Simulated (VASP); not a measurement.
# Ce3GaI3 (Pm-3m) in VASP: settings compared

Aim: see how the results for Ce3GaI3 move with the level of theory and the settings. Levels: revPBE, r2SCAN, r2SCAN+U. Tasks: single point.

Everything below comes from runs of VASP 6.6.1. Logs are shortened: lines on timing, memory, paths and dates and some standing lists are left out, and cuts for length are marked.

**1. The cell of the first run**

The structure is cubic, space group Pm-3m (No. 221). Conventional cell: a = 6.397 Å, b = 6.397 Å, c = 6.397 Å, α = 90.00°, β = 90.00°, γ = 90.00°. Within 4.2 Å of Ce (site symmetry 4/mmm) lie 2 Ga at 3.20 Å and 4 I at 3.20 Å. Ga (site symmetry m-3m) has 6 Ce at 3.20 Å within 4.2 Å. I (site symmetry 4/mmm) has 4 Ce at 3.20 Å within 4.2 Å.

**2. Single point, revPBE**

File INCAR:

```
SYSTEM = Ce3GaI3
PREC = Accurate
ENCUT = 520
EDIFF = 1E-6
ISMEAR = 0
SIGMA = 0.0481
LREAL = .False.
LASPH = .True.
NELM = 60
ALGO = Normal
ISIF = 2
LWAVE = .False.
LCHARG = .False.
GGA = RE
NBANDS = 44
```

File KPOINTS:

```
regular mesh
0
Gamma
  3 3 3
  0 0 0
```

File POSCAR:

```
Ce3GaI3
1.0
    6.3973890000      0.0000000000      0.0000000000
    0.0000000000      6.3973890000      0.0000000000
    0.0000000000      0.0000000000      6.3973890000
Ce Ga I
3 1 3
Direct
    0.5000000000      0.5000000000      0.0000000000
    0.0000000000      0.5000000000      0.5000000000
    0.5000000000      0.0000000000      0.5000000000
    0.5000000000      0.5000000000      0.5000000000
    0.5000000000      0.0000000000      0.0000000000
    0.0000000000      0.5000000000      0.0000000000
    0.0000000000      0.0000000000      0.5000000000
```

Potentials or basis: VASP PAW PBE potentials, release 64 (Ce, Ga_d, I).

On the command line:

```sh
$ cat potpaw_PBE.64/Ce/POTCAR potpaw_PBE.64/Ga_d/POTCAR potpaw_PBE.64/I/POTCAR > POTCAR
$ mpirun -np 1 vasp_std > vasp.out
```

OUTCAR:

```text
SYSTEM = Ce3GaI3
   PREC = Accurate
   ENCUT = 520
   EDIFF = 1E-6
   ISMEAR = 0
   LREAL = .False.
   LASPH = .True.
   NELM = 60
   ISIF = 2
   GGA = RE

 ion  position               nearest neighbor table
   1  0.500  0.500  0.000-   5 3.20   6 3.20   5 3.20   6 3.20
   2  0.000  0.500  0.500-   6 3.20   7 3.20   6 3.20   7 3.20
   3  0.500  0.000  0.500-   5 3.20   7 3.20   5 3.20   7 3.20
   4  0.500  0.500  0.500-
   5  0.500  0.000  0.000-   1 3.20   3 3.20   3 3.20   1 3.20
   6  0.000  0.500  0.000-   1 3.20   2 3.20   2 3.20   1 3.20
   7  0.000  0.000  0.500-   2 3.20   3 3.20   2 3.20   3 3.20

  LATTYP: Found a simple cubic cell.
 ALAT       =     6.3973890000

  Lattice vectors:

 A1 = (   6.3973890000,   0.0000000000,   0.0000000000)
 A2 = (   0.0000000000,   6.3973890000,   0.0000000000)
 A3 = (   0.0000000000,   0.0000000000,   6.3973890000)

Analysis of symmetry for initial positions (statically):
=====================================================================
 Subroutine PRICEL returns:
 Original cell was already a primitive cell.

 Routine SETGRP: Setting up the symmetry group for a
 simple cubic supercell.

 Subroutine GETGRP returns: Found 48 space group operations
 (whereof 48 operations were pure point group operations)
 out of a pool of 48 trial point group operations.

The static configuration has the point symmetry O_h .

Analysis of symmetry for dynamics (positions and initial velocities):
=====================================================================
 Subroutine PRICEL returns:
 Original cell was already a primitive cell.

 Routine SETGRP: Setting up the symmetry group for a
 simple cubic supercell.

 Subroutine GETGRP returns: Found 48 space group operations
 (whereof 48 operations were pure point group operations)
 out of a pool of 48 trial point group operations.

The dynamic configuration has the point symmetry O_h .

 Subroutine INISYM returns: Found 48 space group operations
 (whereof 48 operations are pure point group operations),
 and found     1 'primitive' translations

----------------------------------------------------------------------------------------

                                     Primitive cell

  volume of cell :     261.8233

  direct lattice vectors                    reciprocal lattice vectors
     6.397389000  0.000000000  0.000000000     0.156313771  0.000000000  0.000000000
     0.000000000  6.397389000  0.000000000     0.000000000  0.156313771  0.000000000
     0.000000000  0.000000000  6.397389000     0.000000000  0.000000000  0.156313771

  length of vectors
     6.397389000  6.397389000  6.397389000     0.156313771  0.156313771  0.156313771

  position of ions in fractional coordinates (direct lattice)
     0.500000000  0.500000000  0.000000000
     0.000000000  0.500000000  0.500000000
     0.500000000  0.000000000  0.500000000
     0.500000000  0.500000000  0.500000000
     0.500000000  0.000000000  0.000000000
     0.000000000  0.500000000  0.000000000
     0.000000000  0.000000000  0.500000000

  ion indices of the primitive-cell ions
   primitive index   ion index
                 1           1
                 2           2
                 3           3
                 4           4
                 5           5
                 6           6
                 7           7

----------------------------------------------------------------------------------------

 KPOINTS: regular mesh

Automatic generation of k-mesh.
 Grid dimensions read from file:
 generate k-points for:    3    3    3

 Generating k-lattice:

  Cartesian coordinates                     Fractional coordinates (reciprocal lattice)
     0.052104590  0.000000000  0.000000000     0.333333333  0.000000000  0.000000000
     0.000000000  0.052104590  0.000000000     0.000000000  0.333333333  0.000000000
     0.000000000  0.000000000  0.052104590     0.000000000  0.000000000  0.333333333

  Length of vectors
     0.052104590  0.052104590  0.052104590

  Shift w.r.t. Gamma in fractional coordinates (k-lattice)
     0.000000000  0.000000000  0.000000000

 Subroutine IBZKPT returns following result:
 ===========================================

 Found      4 irreducible k-points:

 Following reciprocal coordinates:
            Coordinates               Weight
  0.000000  0.000000  0.000000      1.000000
  0.333333  0.000000  0.000000      6.000000
  0.333333  0.333333  0.000000     12.000000
  0.333333  0.333333  0.333333      8.000000
   k-points           NKPTS =      4   k-points in BZ     NKDIM =      4   number of bands    NBANDS=     44
   number of dos      NEDOS =    301   number of ions     NIONS =      7
   total plane-waves  NPLWV = 110592
   dimension x,y,z NGX =    48 NGY =   48 NGZ =   48
   dimension x,y,z NGXF=    96 NGYF=   96 NGZF=   96
   ions per type =               3   1   3
   NGX,Y,Z   is equivalent  to a cutoff of  12.47, 12.47, 12.47 a.u.
   NGXF,Y,Z  is equivalent  to a cutoff of  24.95, 24.95, 24.95 a.u.
 SYSTEM =  Ce3GaI3
   PREC   = accura    normal or accurate (medium, high low for compatibility)
   ISTART =      0    job   : 0-new  1-cont  2-samecut
   ICHARG =      2    charge: 1-file 2-atom 10-const
   ISPIN  =      1    spin polarized calculation?
   LNONCOLLINEAR =      F non collinear calculations
   LSORBIT =      F    spin-orbit coupling
   LASPH  =      T    aspherical Exc in radial PAW
   ENCUT  =  520.0 eV  38.22 Ry    6.18 a.u.  11.89 11.89 11.89*2*pi/ulx,y,z
   NELM   =     60;   NELMIN=  2; NELMDL= -5     # of ELM steps
   EDIFF  = 0.1E-05   stopping-criterion for ELM
   LREAL  =      F    real-space projection
   EDIFFG = 0.1E-04   stopping-criterion for IOM
   NSW    =      0    number of steps for IOM
   IBRION =     -1    ionic relax: 0-MD 1-quasi-New 2-CG
   NFREE  =      0    steps in history (QN), initial steepest desc. (CG)
   ISIF   =      2    stress and relaxation
   ISYM   =      2    0-nonsym 1-usesym 2-fastsym
   POTIM  = 0.5000    time-step for ionic-motion
   TEBEG  =    0.0;   TEEND  =   0.0 temperature during run
   PSTRESS=    0.0 pullay stress
   NELECT =      70.0000    total number of electrons
   NUPDOWN=      -1.0000    fix difference up-down
   EMIN   =  10.00;   EMAX   =-10.00  energy-range for DOS
   EFERMI =   0.00;   METHOD = LEGACY
   ISMEAR =     0;   SIGMA  =   0.05  broadening in eV -4-tet -1-fermi 0-gaus
   EFERMI_NEDOS =   21; number of points for ismear=-14 and -15
   IALGO  =     38    algorithm
   IMIX   =      4    mixing-type and parameters
     AMIX     =   0.40;   BMIX     =  1.00
     AMIX_MAG =   1.60;   BMIX_MAG =  1.00
  volume/ion in A,a.u.               =      37.40       252.41
  Fermi-wavevector in a.u.,A,eV,Ry     =   1.054641  1.992983 15.133327  1.112268
  Thomas-Fermi vector in A             =   2.189809
   LORBIT       =      0    0 simple, 1 ext, 2 COOP (PROOUT), +10 PAW based schemes
   GGA     = RE    functional components
   LHFCALC =     F    Hartree Fock is set to
   AEXX    =    0.0000 exact exchange contribution
   IVDW    =     0    specifies the selected vdW correction
   LEPSILON=     F    determine dielectric tensor
   LRPA    =     F    only Hartree local field effects (RPA)
 non-spin polarized calculation
 Gauss-broadening in eV      SIGMA  =   0.05
  energy-cutoff  :      520.00
  volume of cell :      261.82
 maximum number of plane-waves:      7076
 NGX is ok and might be reduce to    48
   NGX = 23   NGY = 23   NGZ = 23

 number of electron      69.9999995 magnetization

 Free energy of the ion-electron system (eV)
  ---------------------------------------------------
  ext. energy  EPLUGINS =         0.00000000
  ---------------------------------------------------
  free energy    TOTEN  =       -28.93140761 eV

  energy without entropy =      -28.86084317  energy(sigma->0) =      -28.89612539

 E-fermi :   5.7506     XC(G=0):  -8.7155

 val. band max:        5.7497157760   @ k =   0.3333   0.3333   0.0000
 cond. band min:       5.7544462945   @ k =   0.3333   0.3333   0.3333
 fundamental gap:      0.0047305185
 Fermi energy:         5.7505820478

 k-point     1 :       0.0000    0.0000    0.0000
  band No.  band energies     occupation
      1     -29.5048      2.00000
      2     -29.4890      2.00000
      3     -29.4890      2.00000
      4     -12.5410      2.00000
      5     -12.5410      2.00000
      6     -12.5410      2.00000
[... 36 lines left out ...]
     43       5.9304      0.00000
     44       5.9317      0.00000

 k-point     2 :       0.3333    0.0000    0.0000
  band No.  band energies     occupation
      1     -29.5014      2.00000
      2     -29.4923      2.00000
      3     -29.4891      2.00000
      4     -12.5906      2.00000
      5     -12.5608      2.00000
      6     -12.5291      2.00000
[... 36 lines left out ...]
     43       5.9094      0.00000
     44       5.9384      0.00000

 k-point     3 :       0.3333    0.3333    0.0000
  band No.  band energies     occupation
      1     -29.4985      2.00000
      2     -29.4928      2.00000
      3     -29.4911      2.00000
      4     -12.6980      2.00000
      5     -12.5752      2.00000
      6     -12.5749      2.00000
[... 36 lines left out ...]
     43       5.8997      0.00001
     44       5.9071      0.00000

 k-point     4 :       0.3333    0.3333    0.3333
  band No.  band energies     occupation
      1     -29.4967      2.00000
      2     -29.4929      2.00000
      3     -29.4929      2.00000
      4     -12.7009      2.00000
      5     -12.6947      2.00000
      6     -12.6947      2.00000
[... 36 lines left out ...]
     43       5.8789      0.00016
     44       5.8859      0.00007

------------------------ aborting loop because EDIFF is reached ----------------------------------------

  FORCE on cell =-STRESS in cart. coord.  units (eV):
  Direction    XX          YY          ZZ          XY          YZ          ZX
  --------------------------------------------------------------------------------------
  -------------------------------------------------------------------------------------
  Total       -1.9037477     -1.9037477     -1.9037477      0.0000000      0.0000000      0.0000000
  in kB      -11.6496183    -11.6496183    -11.6496183      0.0000000      0.0000000      0.0000000
  external PRESSURE =     -11.6496183 kB  Pullay stress =       0.0000000 kB

 VOLUME and BASIS-vectors are now :
 -----------------------------------------------------------------------------
  energy-cutoff  :      520.00
  volume of cell :      261.82
      direct lattice vectors                 reciprocal lattice vectors
     6.397389000  0.000000000  0.000000000     0.156313771  0.000000000  0.000000000
     0.000000000  6.397389000  0.000000000     0.000000000  0.156313771  0.000000000
     0.000000000  0.000000000  6.397389000     0.000000000  0.000000000  0.156313771

 POSITION                                       TOTAL-FORCE (eV/Angst)
 -----------------------------------------------------------------------------------
      3.19869      3.19869      0.00000         0.000000      0.000000      0.000000
      0.00000      3.19869      3.19869         0.000000      0.000000      0.000000
      3.19869      0.00000      3.19869         0.000000      0.000000      0.000000
      3.19869      3.19869      3.19869         0.000000      0.000000      0.000000
      3.19869      0.00000      0.00000         0.000000      0.000000      0.000000
      0.00000      3.19869      0.00000         0.000000      0.000000      0.000000
      0.00000      0.00000      3.19869         0.000000      0.000000      0.000000
 -----------------------------------------------------------------------------------
    total drift:                                0.000000     -0.000000     -0.000000

  FREE ENERGIE OF THE ION-ELECTRON SYSTEM (eV)
  ---------------------------------------------------
  free  energy   TOTEN  =       -28.9314076128 eV

  energy  without entropy=      -28.8608431744  energy(sigma->0) =      -28.89612539
```

Wall time 8.5 min (1 thread of Intel Xeon 8259CL, shared host); peak memory 0.35 GiB.

Results:

```yaml
Free_energy: -28.9314 eV
Pressure: -1.2 GPa
Band_gap_on_the_k_mesh: zero (bands 35 and 36 overlap by 0.14 eV)
```

Levels at points of the mesh, in eV from the Fermi level:
| k point | band 33 | band 34 | band 35 | band 36 | band 37 | band 38 |
| --- | --- | --- | --- | --- | --- | --- |
| (0.00, 0.00, 0.00) | -0.76 | -0.14 | -0.14 | -0.14 | 0.06 | 0.17 |

Caveat: the PAW data sets were made with another functional, which shifts forces and pressure a little; spin-orbit coupling is left out, which moves the levels of the heavy elements; the run has no spin polarisation; semilocal functionals describe open f shells poorly, which spoils levels, moments and volumes.

(Continued in part 2 of 2.)

The gap in the log of VASP goes by the Fermi energy; the results here count the filled bands.